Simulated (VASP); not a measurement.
# Zr3W (Pm-3n) in VASP: notebook

Runs on Zr3W. Level: PBE. Tasks: single point.

Everything below comes from runs of VASP 6.6.1. Logs are shortened: lines on timing, memory, paths and dates and some standing lists are left out, and cuts for length are marked.

**1. The cell of the first run**

It takes space group Pm-3n (No. 223, cubic). The conventional cell has a = 5.494 Å, b = 5.494 Å, c = 5.494 Å, α = 90.00°, β = 90.00°, γ = 90.00°. Zr (site symmetry -4m2) has 10 Zr at 2.75 to 3.36 Å and 4 W at 3.07 Å within 3.6 Å. Within 4.0 Å of W (site symmetry m-3) lie 12 Zr at 3.07 Å.

The cell was generated, and may not be a known phase.

**2. Single point, PBE**

INCAR reads:

```
PREC     = Accurate       # precision mode
ENCUT    = 500            # plane-wave cutoff, eV
EDIFF    = 1E-6           # SCF threshold, eV
ISMEAR   = 0              # smearing method
SIGMA    = 0.1            # smearing width, eV
LREAL    = False          # projectors in reciprocal space
LASPH    = True           # aspherical terms in the spheres
NELM     = 120            # most SCF steps
ALGO     = Normal         # electronic algorithm
ISIF     = 2              # what is computed and relaxed
LWAVE    = False          # write WAVECAR
LCHARG   = True           # write CHGCAR
GGA      = PE             # functional
LELF     = True           # ELF
LVHAR    = True         
NBANDS   = 60             # bands
GGA_COMPAT= False
```

KPOINTS reads:

```
regular mesh
0
Gamma
  4 4 4
```

POSCAR reads:

```
Zr3W
1.0
    5.4941510354      0.0000000000      0.0000000000
    0.0000000000      5.4941510354      0.0000000000
    0.0000000000      0.0000000000      5.4941510354
Zr W
6 2
Direct
    0.2500000000      0.0000000000      0.5000000000
    0.5000000000      0.7500000000      0.0000000000
    0.7500000000      0.0000000000      0.5000000000
    0.5000000000      0.2500000000      0.0000000000
    0.0000000000      0.5000000000      0.7500000000
    0.0000000000      0.5000000000      0.2500000000
    0.0000000000      0.0000000000      0.0000000000
    0.5000000000      0.5000000000      0.5000000000
```

Potentials or basis: VASP PAW PBE potentials, release 64 (Zr_sv, W_sv).

Started as:

```bash
> cat potpaw_PBE.64/Zr_sv/POTCAR potpaw_PBE.64/W_sv/POTCAR > POTCAR
> mpirun -np 1 vasp_std > vasp.out
```

OUTCAR:

```text
PREC = Accurate
   ENCUT = 500
   EDIFF = 1E-6
   ISMEAR = 0
   LREAL = False
   LASPH = True
   NELM = 120
   ISIF = 2
   GGA = PE

 ion  position               nearest neighbor table
   1  0.250  0.000  0.500-   3 2.75   3 2.75   8 3.07   7 3.07   8 3.07   7 3.07   4 3.36   2 3.36
                             4 3.36   2 3.36   5 3.36   6 3.36   6 3.36   5 3.36
   2  0.500  0.750  0.000-   4 2.75   4 2.75   8 3.07   8 3.07   7 3.07   7 3.07   3 3.36   3 3.36
                             1 3.36   1 3.36   6 3.36   5 3.36   6 3.36   5 3.36
   3  0.750  0.000  0.500-   1 2.75   1 2.75   8 3.07   7 3.07   8 3.07   7 3.07   4 3.36   2 3.36
                             4 3.36   2 3.36   5 3.36   6 3.36   6 3.36   5 3.36
   4  0.500  0.250  0.000-   2 2.75   2 2.75   8 3.07   8 3.07   7 3.07   7 3.07   3 3.36   1 3.36
                             3 3.36   1 3.36   6 3.36   5 3.36   6 3.36   5 3.36
   5  0.000  0.500  0.750-   6 2.75   6 2.75   8 3.07   7 3.07   7 3.07   8 3.07   3 3.36   4 3.36
                             1 3.36   3 3.36   1 3.36   2 3.36   4 3.36   2 3.36
   6  0.000  0.500  0.250-   5 2.75   5 2.75   8 3.07   7 3.07   7 3.07   8 3.07   3 3.36   4 3.36
                             1 3.36   3 3.36   1 3.36   2 3.36   4 3.36   2 3.36
   7  0.000  0.000  0.000-   1 3.07   2 3.07   3 3.07   4 3.07   5 3.07   6 3.07   1 3.07   3 3.07
                             5 3.07   6 3.07   2 3.07   4 3.07
   8  0.500  0.500  0.500-   1 3.07   2 3.07   3 3.07   4 3.07   5 3.07   6 3.07   2 3.07   4 3.07
                             1 3.07   3 3.07   5 3.07   6 3.07

  LATTYP: Found a simple cubic cell.
 ALAT       =     5.4941510354

  Lattice vectors:

 A1 = (   5.4941510354,   0.0000000000,   0.0000000000)
 A2 = (   0.0000000000,   5.4941510354,   0.0000000000)
 A3 = (   0.0000000000,   0.0000000000,   5.4941510354)

Analysis of symmetry for initial positions (statically):
=====================================================================
 Subroutine PRICEL returns:
 Original cell was already a primitive cell.

 Routine SETGRP: Setting up the symmetry group for a
 simple cubic supercell.

 Subroutine GETGRP returns: Found 48 space group operations
 (whereof 24 operations were pure point group operations)
 out of a pool of 48 trial point group operations.

The static configuration has the point symmetry T_h .
 The point group associated with its full space group is O_h .

Analysis of symmetry for dynamics (positions and initial velocities):
=====================================================================
 Subroutine PRICEL returns:
 Original cell was already a primitive cell.

 Routine SETGRP: Setting up the symmetry group for a
 simple cubic supercell.

 Subroutine GETGRP returns: Found 48 space group operations
[... 111 lines left out ...]
   PSTRESS=    0.0 pullay stress
   NELECT =     100.0000    total number of electrons
   NUPDOWN=      -1.0000    fix difference up-down
   EMIN   =  10.00;   EMAX   =-10.00  energy-range for DOS
   EFERMI =   0.00;   METHOD = LEGACY
   ISMEAR =     0;   SIGMA  =   0.10  broadening in eV -4-tet -1-fermi 0-gaus
   EFERMI_NEDOS =   21; number of points for ismear=-14 and -15
   IALGO  =     38    algorithm
   IMIX   =      4    mixing-type and parameters
     AMIX     =   0.40;   BMIX     =  1.00
     AMIX_MAG =   1.60;   BMIX_MAG =  1.00
  volume/ion in A,a.u.               =      20.73       139.90
  Fermi-wavevector in a.u.,A,eV,Ry     =   1.383060  2.613604 26.025958  1.912854
  Thomas-Fermi vector in A             =   2.507693
   LORBIT       =      0    0 simple, 1 ext, 2 COOP (PROOUT), +10 PAW based schemes
   GGA     = PE    functional components
   LHFCALC =     F    Hartree Fock is set to
   AEXX    =    0.0000 exact exchange contribution
   IVDW    =     0    specifies the selected vdW correction
   LEPSILON=     F    determine dielectric tensor
   LRPA    =     F    only Hartree local field effects (RPA)
 non-spin polarized calculation
 Gauss-broadening in eV      SIGMA  =   0.10
  energy-cutoff  :      500.00
  volume of cell :      165.84
 maximum number of plane-waves:      4224
   NGX = 21   NGY = 21   NGZ = 21

 number of electron     100.0000016 magnetization

 Free energy of the ion-electron system (eV)
  ---------------------------------------------------
  ext. energy  EPLUGINS =         0.00000000
  ---------------------------------------------------
  free energy    TOTEN  =       -75.30125840 eV

  energy without entropy =      -75.21553960  energy(sigma->0) =      -75.25839900

 E-fermi :   9.2252     XC(G=0): -11.7369

 val. band max:        9.2126773167   @ k =   0.5000   0.5000   0.2500
 cond. band min:       9.2269131353   @ k =   0.5000   0.5000   0.2500
 fundamental gap:      0.0142358187
 Fermi energy:         9.2252007090

 k-point     1 :       0.0000    0.0000    0.0000
  band No.  band energies     occupation
      1     -64.0655      2.00000
      2     -64.0654      2.00000
      3     -38.9586      2.00000
      4     -38.8798      2.00000
      5     -38.8798      2.00000
      6     -38.6475      2.00000
[... 619 lines left out ...]
     59      12.1234      0.00000
     60      12.1234      0.00000

------------------------ aborting loop because EDIFF is reached ----------------------------------------

  FORCE on cell =-STRESS in cart. coord.  units (eV):
  Direction    XX          YY          ZZ          XY          YZ          ZX
  --------------------------------------------------------------------------------------
  -------------------------------------------------------------------------------------
  Total        0.1299563      0.1299563      0.1299563     -0.0000000     -0.0000000      0.0000000
  in kB        1.2554691      1.2554691      1.2554691     -0.0000000     -0.0000000      0.0000000
  external PRESSURE =       1.2554691 kB  Pullay stress =       0.0000000 kB

 VOLUME and BASIS-vectors are now :
 -----------------------------------------------------------------------------
  energy-cutoff  :      500.00
  volume of cell :      165.84
      direct lattice vectors                 reciprocal lattice vectors
     5.494151035  0.000000000  0.000000000     0.182011742  0.000000000  0.000000000
     0.000000000  5.494151035  0.000000000     0.000000000  0.182011742  0.000000000
     0.000000000  0.000000000  5.494151035     0.000000000  0.000000000  0.182011742

 POSITION                                       TOTAL-FORCE (eV/Angst)
 -----------------------------------------------------------------------------------
      1.37354      0.00000      2.74708        -0.000000     -0.000000     -0.000000
      2.74708      4.12061      0.00000        -0.000000      0.000000     -0.000000
      4.12061      0.00000      2.74708         0.000000      0.000000      0.000000
      2.74708      1.37354      0.00000        -0.000000     -0.000000     -0.000000
      0.00000      2.74708      4.12061        -0.000000      0.000000     -0.000000
      0.00000      2.74708      1.37354         0.000000      0.000000     -0.000000
      0.00000      0.00000      0.00000         0.000000     -0.000000     -0.000000
      2.74708      2.74708      2.74708         0.000000     -0.000000     -0.000000
 -----------------------------------------------------------------------------------
    total drift:                                0.000000     -0.000000      0.000000

  FREE ENERGIE OF THE ION-ELECTRON SYSTEM (eV)
  ---------------------------------------------------
  free  energy   TOTEN  =       -75.3012584050 eV

  energy  without entropy=      -75.2155396043  energy(sigma->0) =      -75.25839900
```

OSZICAR:

```text
N       E                     dE             d eps       ncg     rms          rms(c)
DAV:   1     0.118458118042E+04    0.11846E+04   -0.52611E+04  1208   0.169E+03
DAV:   2     0.262664350634E+02   -0.11583E+04   -0.11338E+04  1288   0.539E+02
DAV:   3    -0.690403007462E+02   -0.95307E+02   -0.91687E+02  1808   0.126E+02
DAV:   4    -0.776069793919E+02   -0.85667E+01   -0.84301E+01  1784   0.300E+01
DAV:   5    -0.782173591170E+02   -0.61038E+00   -0.60988E+00  1728   0.639E+00    0.369E+01
DAV:   6    -0.760412823106E+02    0.21761E+01   -0.71855E+00  1368   0.115E+01    0.142E+01
DAV:   7    -0.769634141771E+02   -0.92213E+00   -0.14666E+01  1600   0.101E+01    0.939E+00
DAV:   8    -0.752773649488E+02    0.16860E+01   -0.55787E+00  1384   0.607E+00    0.219E+00
DAV:   9    -0.753146423341E+02   -0.37277E-01   -0.50818E-01  1640   0.224E+00    0.998E-01
DAV:  10    -0.753027866886E+02    0.11856E-01   -0.10929E-01  1528   0.947E-01    0.288E-01
DAV:  11    -0.753015140399E+02    0.12726E-02   -0.12809E-02  1552   0.288E-01    0.160E-01
DAV:  12    -0.753012758243E+02    0.23822E-03   -0.79347E-04  1608   0.104E-01    0.282E-02
DAV:  13    -0.753012648249E+02    0.10999E-04   -0.72269E-05  1632   0.284E-02    0.179E-02
DAV:  14    -0.753012588703E+02    0.59546E-05   -0.56728E-06  1448   0.106E-02    0.637E-03
DAV:  15    -0.753012584050E+02    0.46531E-06   -0.29887E-06  1008   0.530E-03
   1 F= -.75301258E+02 E0= -.75258399E+02  d E =-.857188E-01
```

stdout:

```text
POSCAR found type information on POSCAR ZrW
 POSCAR found :  2 types and       8 ions
 scaLAPACK will be used
 LDA part: xc-table for (Slater+PW92), standard interpolation
 POSCAR, INCAR and KPOINTS ok, starting setup
 FFT: planning ... GRIDC
 FFT: planning ... GRID_SOFT
 FFT: planning ... GRID
 WAVECAR not read
 entering main loop
```

Run time: 1.9 min. Hardware: 1 thread of Intel Xeon 8259CL, shared host; peak memory 0.27 GiB.

What came out:

```yaml
Free_energy: -75.3013 eV
Pressure: 0.1 GPa
Band_gap_on_the_k_mesh: zero (bands 50 and 51 overlap by 0.21 eV)
```

Caveat: spin-orbit coupling is left out, which moves the levels of the heavy elements.

**3. Single point, PBE**

INCAR reads:

```
SYSTEM = Zr3W
ALGO = Normal
EDIFF = 1E-6
ENCUT = 500
GGA = PE
GGA_COMPAT = .FALSE.
ISIF = 2
ISMEAR = 0
LASPH = .TRUE.
LCHARG = .FALSE.
LREAL = .FALSE.
LWAVE = .FALSE.
NBANDS = 60
NELM = 120
PREC = Accurate
SIGMA = 0.2
```

KPOINTS reads:

```
k-points
0
G
  3 3 3
  0 0 0
```

POSCAR is that of step 2.

Potentials or basis: VASP PAW PBE potentials, release 64 (Zr_sv, W_sv).

Started as:

```bash
> cat potpaw_PBE.64/Zr_sv/POTCAR potpaw_PBE.64/W_sv/POTCAR > POTCAR
> mpirun -np 1 vasp_std > vasp.out
```

It took 53 s on 1 thread of Intel Xeon (Emerald Rapids), shared host; peak memory 0.25 GiB.

Results (log left out):

- Free energy: -75.3675 eV
- Pressure: 0.1 GPa
- Band gap on the k mesh: zero (bands 50 and 51 overlap by 0.05 eV)

Levels at points of the mesh, in eV from the Fermi level:
| k point | band 46 | band 47 | band 48 | band 49 | band 50 | band 51 | band 52 | band 53 | band 54 | band 55 |
| --- | --- | --- | --- | --- | --- | --- | --- | --- | --- | --- |
| (0.00, 0.00, 0.00) | -0.74 | -0.48 | -0.48 | -0.24 | -0.05 | -0.05 | -0.05 | 0.35 | 0.35 | 0.35 |

Caveat: the k points lie up to 0.38 Å⁻¹ apart; spin-orbit coupling is left out, which moves the levels of the heavy elements.

The gap in the log of VASP goes by the Fermi energy; the results here count the filled bands.